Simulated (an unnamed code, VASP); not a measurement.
## SiPbS3: VASP beside the unnamed code

Contents of INCAR:

```
PREC = Accurate
ENCUT = 600
EDIFF = 1E-6
ISMEAR = 0
SIGMA = 0.1
LREAL = False
LASPH = True
NELM = 60
ALGO = Normal
ISIF = 3
LWAVE = False
LCHARG = False
GGA = PE
IBRION = 2
NSW = 90
EDIFFG = -0.04
```

Contents of KPOINTS:

```
regular mesh
0
Gamma
  4 4 4
```

Contents of POSCAR:

```
SiPbS3
1.0
    4.5211879554      0.0000000000      0.0000000000
    0.0000000000      4.5211879554      0.0000000000
    0.0000000000      0.0000000000      4.5778444461
Si Pb S
1 1 3
Direct
    0.0000000000      0.0000000000      0.0000000000
    0.5000000000      0.5000000000      0.5150000000
    0.5000000000      0.5000000000      0.9750000000
    0.0000000000      0.5000000000      0.4850000000
    0.5000000000      0.0000000000      0.4850000000
```

Input for the unnamed code:

```yaml
crystal:
  lattice:
    - [4.5211879554, 0.0, 0.0]
    - [0.0, 4.5211879554, 0.0]
    - [0.0, 0.0, 4.5778444461]
  atoms:
    - { symbol: Si, position: [0.0, 0.0, 0.0] }
    - { symbol: Pb, position: [0.5, 0.5, 0.515] }
    - { symbol: S, position: [0.5, 0.5, 0.975] }
    - { symbol: S, position: [0.0, 0.5, 0.485] }
    - { symbol: S, position: [0.5, 0.0, 0.485] }
basis:
  ecutwfc: 420
kpoints:
  mp_grid: { grid: [4, 4, 4] }
hamiltonian:
  xc: pbe
scf:
  occupations: { method: gaussian, width: 0.1 }
  lower_state_search: "off"
output:
  forces: true
  stress: true
  eigenvalues: true
relax:
  adjacent_minimum: "off"
  f_tol: 0.04
  max_steps: 70
  cell: { stress_tol: 0.4 }
```

Alike in both runs: task relaxation of cell and atoms; functional PBE; k mesh 4 × 4 × 4; occupations gaussian, width 0.1 eV; no spin polarisation.

```csv
,VASP,unnamed code
version,VASP 6.6.1,unnamed code
potentials or method,"VASP PAW PBE potentials, release 64 (Si, Pb_d, S)","scalar-relativistic, plane waves, PAW"
plane-wave cutoff (eV),600,420
valence electrons in the cell,36,36
```

|  | VASP | unnamed code | unnamed code less VASP |
| --- | --- | --- | --- |
| gap on the k mesh at the Fermi level, each at its own relaxed structure (eV) | none | none | - |
| relaxed volume (Å³/atom) | 28.49 | 26.67 | -1.811 |
| relaxed length of the cell vector where the two differ most in proportion (Å) | 4.776 | 4.659 | -0.1170 |

A gap of «none» marks a metal or a gap that the smearing closes. One of these differences is far larger than is usual between the two programs; its cause wasn't traced.

Neither program's run includes spin-orbit coupling. Noted on VASP's run: the volume moved by over 15 %.

Run times:

- unnamed code: 96 s of wall time on 1 thread of an Arm Neoverse V1, started by `dft run input.yaml --threads 1 --pin off --max-ram 2560MiB --backend cpu --events-out ev --progress --plain --runs-dir out`.

Each time is that of a single run on a shared host, so it is rough. The unnamed code's time covers its whole relaxation, of 18 steps. The unnamed code was a development build.
